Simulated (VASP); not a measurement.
Set up this calculation in VASP 6.6.1, as the native input.

- Task: single point
- Functional: LDA
- Potentials or basis: VASP PAW LDA potentials, release 64 (Pt)
- Cutoff: 500 eV
- k mesh: 12 × 12 × 6
- Occupations: gaussian, width 0.1 eV
- Spin: no spin polarisation
- Dipole correction: no
- Further INCAR settings: ALGO = Normal; EDIFF = 1e-06; NBANDS = 17

The structure of Pt lies in POSCAR:

```
Pt
1.0
    2.7789490891      0.0000000000      0.0000000000
   -1.3894745446      2.4066406204      0.0000000000
    0.0000000000      0.0000000000      4.8238709117
Pt
2
Direct
    0.6666666667      0.3333333333      0.7500000000
    0.3333333333      0.6666666667      0.2500000000
```

This isn't the form of Pt at room conditions, which is fcc.

One way to write it, as run:

INCAR

```
ALGO     = Normal         # electronic algorithm
EDIFF    = 1E-6           # SCF threshold, eV
ENCUT    = 500            # plane-wave cutoff, eV
GGA_COMPAT= False        
ISIF     = 2              # what is computed and relaxed
ISMEAR   = 0              # smearing method
LASPH    = True           # aspherical terms in the spheres
LCHARG   = False          # write CHGCAR
LREAL    = False          # projectors in reciprocal space
LWAVE    = False          # write WAVECAR
NBANDS   = 17             # bands
NELM     = 120            # most SCF steps
PREC     = Accurate       # precision mode
SIGMA    = 0.1            # smearing width, eV
```

KPOINTS

```
k-points
0
Gamma
  12 12 6
```

Potentials or basis: VASP PAW LDA potentials, release 64 (Pt).

Command:

```sh
$ cat potpaw_LDA.64/Pt/POTCAR > POTCAR
$ mpirun -np 1 vasp_std > vasp.out
```

Results of the run:

```
Pressure               : -19.3 GPa
Band gap on the k mesh : zero (bands 10 and 11 overlap by 1.23 eV)
```

Caveat: the cell stands under tension; spin-orbit coupling is left out, which moves the levels of the heavy elements.

It took 25 s on 1 thread of Intel Xeon 8481C, with other jobs on the host, peak memory 0.15 GiB.
